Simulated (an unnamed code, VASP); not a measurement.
**Sb in VASP and in the unnamed code**

INCAR

```
PREC = Accurate
ENCUT = 600
EDIFF = 1E-7
ISMEAR = -1
SIGMA = 0.05
LREAL = F
LASPH = T
NELM = 60
ALGO = Normal
ISIF = 3
LWAVE = F
LCHARG = F
GGA = PE
IBRION = 2
NSW = 60
EDIFFG = -0.01
```

KPOINTS

```
Automatic mesh
0
Gamma
  9 6 6
```

Contents of POSCAR:

```
Sb
1.0
    3.1224020000      0.0000000000      0.0000000000
    0.0000000000      4.3475180000      0.0000000000
   -0.0389150000      0.0000000000      4.4058520000
Sb
2
Direct
    0.0113890000      0.2500000000      0.2411660000
    0.9886110000      0.7500000000      0.7588340000
```

Contents of input.yaml:

```yaml
crystal:
  lattice:
    - [3.122402, 0.0, 0.0]
    - [0.0, 4.347518, 0.0]
    - [-0.038915, 0.0, 4.405852]
  atoms:
    - { symbol: Sb, position: [0.011389, 0.25, 0.241166] }
    - { symbol: Sb, position: [0.988611, 0.75, 0.758834] }
hamiltonian:
  xc: pbe
  pseudopotentials: { kind: paw }
kpoints:
  mp_grid: { grid: [9, 6, 6] }
scf:
  occupations: { method: fermi_dirac, width: 0.05 }
output:
  forces: true
  stress: true
  eigenvalues: true
relax:
  f_tol: 0.01
  max_steps: 40
  cell: { stress_tol: 0.05 }
```

Alike in both runs: task relaxation of cell and atoms; functional PBE; k mesh 9 × 6 × 6; occupations fermi-dirac, width 0.05 eV; no spin polarisation.

|  | VASP | unnamed code |
| --- | --- | --- |
| version | VASP 6.6.1 | unnamed code |
| potentials or method | VASP PAW PBE potentials, release 64 (Sb) | unnamed-code PAW |
| plane-wave cutoff (eV) | 600 | 420 |
| valence electrons in the cell | 10 | 30 |

|  | VASP | unnamed code | unnamed code less VASP |
| --- | --- | --- | --- |
| gap on the k mesh at the Fermi level, each at its own relaxed structure (eV) | none | none | - |
| relaxed volume (Å³/atom) | 30.05 | 30.06 | +0.010 |
| relaxed length of the cell vector where the two differ most in proportion (Å) | 4.350 | 4.379 | +0.0297 |

A gap of «none» marks a metal or a gap that the smearing closes. VASP's potentials hold 10 valence electrons a cell and the unnamed code's 30, so a difference there can come from the potentials and not from the codes.

Spin-orbit coupling is off throughout. Noted on the unnamed code's run: the plane-wave basis is chosen anew once the cell has moved, so the energies of steps on either side of that aren't comparable.

Run times:

- unnamed code: 34 s of wall time on 2 threads of an Arm Neoverse V2, started by `dft run input.yaml --threads 2 --pin off --max-ram 5632MiB --backend cpu --events-out ev --progress --plain --runs-dir out`.

Each run was timed once on a host shared with other jobs, which can slow it. The unnamed code's time covers its whole relaxation, of 11 steps. The unnamed code was a development build. These times show the scale of the cost.
